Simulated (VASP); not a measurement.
# Bi2Se3 in VASP: single point with PBEsol+D4

Aim: the single point of Bi2Se3 with PBEsol+D4.

Everything below comes from runs of VASP 6.6.1. Logs are shortened: lines on timing, memory, paths and dates and some standing lists are left out, and cuts for length are marked.

### Step 1. The cell of the first run

The cell holds a slab with vacuum, 5 atoms: a = 4.077 Å, b = 4.077 Å, c = 25.220 Å, α = 90.00°, β = 90.00°, γ = 120.00°.

### Step 2. Single point, PBEsol+D4

File INCAR:

```
PREC = Accurate
ENCUT = 400
EDIFF = 1E-6
ISMEAR = 0
SIGMA = 0.04
LREAL = F
LASPH = T
NELM = 120
ALGO = Normal
ISIF = 2
LWAVE = F
LCHARG = F
LDIPOL = T
IDIPOL = 3
DIPOL = 0.5 0.5 0.565
GGA = PS
IVDW = 13
NBANDS = 32
GGA_COMPAT = F
NELMDL = -8
```

File KPOINTS:

```
regular mesh
0
Gamma
  9 9 1
```

File POSCAR:

```
Bi2Se3
1.0
    0.0000000000      4.0769159791      0.0000000000
   -3.5307128070     -2.0384579896      0.0000000000
    0.0000000000      0.0000000000     25.2200000000
Se Bi
3 2
Direct
    0.6666666667      0.3333333333      0.4267810838
   -0.0000000374     -0.0000000297      0.5646215887
    0.3333332888      0.6666666289      0.7030478371
    0.3333333499      0.6666666862      0.4890157230
    0.6666666334      0.3333333045      0.6408056381
```

Potentials or basis: VASP PAW PBE potentials, release 64 (Se, Bi_d).

On the command line:

```
cat potpaw_PBE.64/Se/POTCAR potpaw_PBE.64/Bi_d/POTCAR > POTCAR
mpirun -np 1 vasp_std > vasp.out
```

OUTCAR:

```text
PREC = Accurate
   ENCUT = 400
   EDIFF = 1E-6
   ISMEAR = 0
   LREAL = F
   LASPH = T
   NELM = 120
   ISIF = 2
   GGA = PS
   IVDW = 13
   NELMDL = -8

 ion  position               nearest neighbor table
   1  0.667  0.333  0.427-   4 2.83   4 2.83   4 2.83
   2  1.000  1.000  0.565-   4 3.03   4 3.03   4 3.03   5 3.04   5 3.04   5 3.04
   3  0.333  0.667  0.703-   5 2.83   5 2.83   5 2.83
   4  0.333  0.667  0.489-   1 2.83   1 2.83   1 2.83   2 3.03   2 3.03   2 3.03
   5  0.667  0.333  0.641-   3 2.83   3 2.83   3 2.83   2 3.04   2 3.04   2 3.04

  LATTYP: Found a hexagonal cell.
 ALAT       =     4.0769159791
 C/A-ratio  =     6.1860485056

  Lattice vectors:

 A1 = (   0.0000000000,   4.0769159791,   0.0000000000)
 A2 = (  -3.5307128070,  -2.0384579896,   0.0000000000)
 A3 = (   0.0000000000,   0.0000000000,  25.2200000000)

Analysis of symmetry for initial positions (statically):
=====================================================================
 Subroutine PRICEL returns:
 Original cell was already a primitive cell.

 Routine SETGRP: Setting up the symmetry group for a
 hexagonal supercell.

 Subroutine GETGRP returns: Found  6 space group operations
 (whereof  6 operations were pure point group operations)
 out of a pool of 24 trial point group operations.

The static configuration has the point symmetry C_3v.

Analysis of symmetry for dynamics (positions and initial velocities):
=====================================================================
 Subroutine PRICEL returns:
 Original cell was already a primitive cell.

 Routine SETGRP: Setting up the symmetry group for a
 hexagonal supercell.

 Subroutine GETGRP returns: Found  6 space group operations
 (whereof  6 operations were pure point group operations)
 out of a pool of 24 trial point group operations.

The dynamic configuration has the point symmetry C_3v.

 Subroutine INISYM returns: Found  6 space group operations
 (whereof  6 operations are pure point group operations),
 and found     1 'primitive' translations

----------------------------------------------------------------------------------------

                                     Primitive cell

  volume of cell :     363.0273

  direct lattice vectors                    reciprocal lattice vectors
     0.000000000  4.076915979  0.000000000    -0.141614464  0.245283446  0.000000000
    -3.530712807 -2.038457990  0.000000000    -0.283228927  0.000000000  0.000000000
     0.000000000  0.000000000 25.220000000     0.000000000  0.000000000  0.039651071

  length of vectors
     4.076915979  4.076915979 25.220000000     0.283228927  0.283228927  0.039651071

  position of ions in fractional coordinates (direct lattice)
     0.666666667  0.333333333  0.426781084
     0.999999963  0.999999970  0.564621589
     0.333333289  0.666666629  0.703047837
     0.333333350  0.666666686  0.489015723
     0.666666633  0.333333305  0.640805638

  ion indices of the primitive-cell ions
   primitive index   ion index
                 1           1
                 2           2
                 3           3
                 4           4
                 5           5

----------------------------------------------------------------------------------------

 KPOINTS: regular mesh

Automatic generation of k-mesh.
 Grid dimensions read from file:
 generate k-points for:    9    9    1

 Generating k-lattice:

  Cartesian coordinates                     Fractional coordinates (reciprocal lattice)
    -0.015734940  0.027253716  0.000000000     0.111111111 -0.000000000  0.000000000
    -0.031469881  0.000000000  0.000000000     0.000000000  0.111111111  0.000000000
     0.000000000  0.000000000  0.039651071     0.000000000  0.000000000  1.000000000

  Length of vectors
     0.031469881  0.031469881  0.039651071

  Shift w.r.t. Gamma in fractional coordinates (k-lattice)
     0.000000000  0.000000000  0.000000000

 Subroutine IBZKPT returns following result:
 ===========================================

 Found     12 irreducible k-points:

 Following reciprocal coordinates:
            Coordinates               Weight
  0.000000  0.000000  0.000000      1.000000
  0.111111  0.000000  0.000000      6.000000
  0.222222  0.000000  0.000000      6.000000
  0.333333  0.000000  0.000000      6.000000
  0.444444  0.000000  0.000000      6.000000
  0.111111  0.111111  0.000000      6.000000
  0.222222  0.111111  0.000000     12.000000
  0.333333  0.111111  0.000000     12.000000
  0.444444  0.111111  0.000000      6.000000
  0.222222  0.222222  0.000000      6.000000
  0.333333  0.222222  0.000000     12.000000
  0.333333  0.333333  0.000000      2.000000
   k-points           NKPTS =     12   k-points in BZ     NKDIM =     12   number of bands    NBANDS=     32
   number of dos      NEDOS =    301   number of ions     NIONS =      5
   total plane-waves  NPLWV = 131712
   dimension x,y,z NGX =    28 NGY =   28 NGZ =  168
   dimension x,y,z NGXF=    56 NGYF=   56 NGZF=  336
   ions per type =               3   2
   NGX,Y,Z   is equivalent  to a cutoff of  11.42, 11.42, 11.07 a.u.
   NGXF,Y,Z  is equivalent  to a cutoff of  22.84, 22.84, 22.15 a.u.
 SYSTEM =  unknown system
   PREC   = accura    normal or accurate (medium, high low for compatibility)
   ISTART =      0    job   : 0-new  1-cont  2-samecut
   ICHARG =      2    charge: 1-file 2-atom 10-const
   ISPIN  =      1    spin polarized calculation?
   LNONCOLLINEAR =      F non collinear calculations
   LSORBIT =      F    spin-orbit coupling
   LASPH  =      T    aspherical Exc in radial PAW
   ENCUT  =  400.0 eV  29.40 Ry    5.42 a.u.   6.65  6.65 41.13*2*pi/ulx,y,z
   NELM   =    120;   NELMIN=  2; NELMDL= -8     # of ELM steps
   EDIFF  = 0.1E-05   stopping-criterion for ELM
   LREAL  =      F    real-space projection
   EDIFFG = 0.1E-04   stopping-criterion for IOM
   NSW    =      0    number of steps for IOM
   IBRION =     -1    ionic relax: 0-MD 1-quasi-New 2-CG
   NFREE  =      0    steps in history (QN), initial steepest desc. (CG)
   ISIF   =      2    stress and relaxation
   ISYM   =      2    0-nonsym 1-usesym 2-fastsym
   POTIM  = 0.5000    time-step for ionic-motion
   TEBEG  =    0.0;   TEEND  =   0.0 temperature during run
   PSTRESS=    0.0 pullay stress
   NELECT =      48.0000    total number of electrons
   NUPDOWN=      -1.0000    fix difference up-down
   EMIN   =  10.00;   EMAX   =-10.00  energy-range for DOS
   EFERMI =   0.00;   METHOD = LEGACY
   ISMEAR =     0;   SIGMA  =   0.04  broadening in eV -4-tet -1-fermi 0-gaus
   EFERMI_NEDOS =   21; number of points for ismear=-14 and -15
   IALGO  =     38    algorithm
   IMIX   =      4    mixing-type and parameters
     AMIX     =   0.40;   BMIX     =  1.00
     AMIX_MAG =   1.60;   BMIX_MAG =  1.00
  volume/ion in A,a.u.               =      72.61       489.97
  Fermi-wavevector in a.u.,A,eV,Ry     =   0.834018  1.576066  9.464026  0.695586
  Thomas-Fermi vector in A             =   1.947339
   LORBIT       =      0    0 simple, 1 ext, 2 COOP (PROOUT), +10 PAW based schemes
   GGA     = PS    functional components
   LHFCALC =     F    Hartree Fock is set to
   AEXX    =    0.0000 exact exchange contribution
   IVDW    =    13    specifies the selected vdW correction
   LEPSILON=     F    determine dielectric tensor
   LRPA    =     F    only Hartree local field effects (RPA)
 non-spin polarized calculation
 Gauss-broadening in eV      SIGMA  =   0.04
  energy-cutoff  :      400.00
  volume of cell :      363.03
 maximum number of plane-waves:      6659
 NGX is ok and might be reduce to    28
   NGX = 13   NGY = 13   NGZ = 83

 dipolmoment           0.000000      0.000000      0.004782 electrons x Angstroem

 number of electron      47.9999989 magnetization

 dipolmoment           0.000000      0.000000     -0.001905 electrons x Angstroem

 Free energy of the ion-electron system (eV)
  ---------------------------------------------------
  ext. energy  EPLUGINS =         0.00000000
  ---------------------------------------------------
  free energy    TOTEN  =       -21.93859201 eV

  energy without entropy =      -21.93859201  energy(sigma->0) =      -21.93859201

 E-fermi :  -1.6725     XC(G=0):  -4.1585

 val. band max:       -1.9312209954   @ k =   0.2222   0.0000   0.0000
 cond. band min:      -1.0580450875   @ k =   0.0000   0.0000   0.0000
 fundamental gap:      0.8731759078
 Fermi energy:        -1.6724772485

 k-point     1 :       0.0000    0.0000    0.0000
  band No.  band energies     occupation
      1     -24.4358      2.00000
      2     -24.4358      2.00000
      3     -24.4195      2.00000
      4     -24.4162      2.00000
      5     -24.4162      2.00000
      6     -24.4076      2.00000
[... 24 lines left out ...]
     31       3.5540      0.00000
     32       3.6269      0.00000

 k-point     2 :       0.1111    0.0000    0.0000
  band No.  band energies     occupation
      1     -24.4376      2.00000
      2     -24.4322      2.00000
      3     -24.4182      2.00000
      4     -24.4172      2.00000
      5     -24.4127      2.00000
      6     -24.4098      2.00000
[... 24 lines left out ...]
     31       3.7216      0.00000
     32       3.7552      0.00000
[... 313 lines left out ...]
     31       3.8927      0.00000
     32       5.2515      0.00000

 k-point    12 :       0.3333    0.3333    0.0000
  band No.  band energies     occupation
      1     -24.4412      2.00000
      2     -24.4321      2.00000
      3     -24.4222      2.00000
      4     -24.4111      2.00000
      5     -24.4102      2.00000
      6     -24.4087      2.00000
[... 24 lines left out ...]
     31       5.3409      0.00000
     32       5.3478      0.00000

------------------------ aborting loop because EDIFF is reached ----------------------------------------

 vacuum level on the upper side and lower side of the slab       (xc-potential included)        -0.209        -0.186

  DFT-D4 for vdW energy calculation

  Edisp (eV):   -0.99264

  FORCE on cell =-STRESS in cart. coord.  units (eV):
  Direction    XX          YY          ZZ          XY          YZ          ZX
  --------------------------------------------------------------------------------------
  -------------------------------------------------------------------------------------
  Total       0.13442     0.13442     0.21847     0.00000     0.00000     0.00000
  in kB       0.59326     0.59326     0.96419     0.00000     0.00000     0.00000
  external pressure =        0.72 kB  Pullay stress =        0.00 kB

 VOLUME and BASIS-vectors are now :
 -----------------------------------------------------------------------------
  energy-cutoff  :      400.00
  volume of cell :      363.03
      direct lattice vectors                 reciprocal lattice vectors
     0.000000000  4.076915979  0.000000000    -0.141614464  0.245283446  0.000000000
    -3.530712807 -2.038457990  0.000000000    -0.283228927  0.000000000  0.000000000
     0.000000000  0.000000000 25.220000000     0.000000000  0.000000000  0.039651071

 POSITION                                       TOTAL-FORCE (eV/Angst)
 -----------------------------------------------------------------------------------
     -1.17690      2.03846     10.76342         0.000000     -0.000000     -0.052303
     -3.53071      2.03846     14.23976         0.000000      0.000000      0.052533
     -2.35381     -0.00000     17.73087         0.000000      0.000000      0.045429
     -2.35381      0.00000     12.33298         0.000000     -0.000000     -0.010072
     -1.17690      2.03846     16.16112        -0.000000      0.000000     -0.035587
 -----------------------------------------------------------------------------------
    total drift:                               -0.000116      0.000117     -0.001026

  FREE ENERGIE OF THE ION-ELECTRON SYSTEM (eV)
  ---------------------------------------------------
  free  energy   TOTEN  =       -22.9312297951 eV

  energy  without entropy=      -22.9312297951  energy(sigma->0) =      -22.93122980

 vacuum level on the upper side and lower side of the slab         3.794         3.817
```

It took 3.3 min on 1 thread of Intel Xeon (Emerald Rapids), shared host; peak memory 0.4 GiB.

What came out:

```yaml
Free_energy: -22.9312 eV
Largest_force: 0.053 eV/Å
Band_gap_on_the_k_mesh: 0.87 eV (least direct gap 1.24 eV)
Dispersion_energy_per_atom: -0.199 eV
```

Forces in eV/Å, atoms in the order of the input:
```
Se   0.000  0.000 -0.052
Se   0.000  0.000  0.053
Se   0.000  0.000  0.045
Bi   0.000  0.000 -0.010
Bi   0.000  0.000 -0.036
```

Caveat: the PAW data sets were made with another functional, which shifts forces and pressure a little; spin-orbit coupling is left out, which moves the levels of the heavy elements.
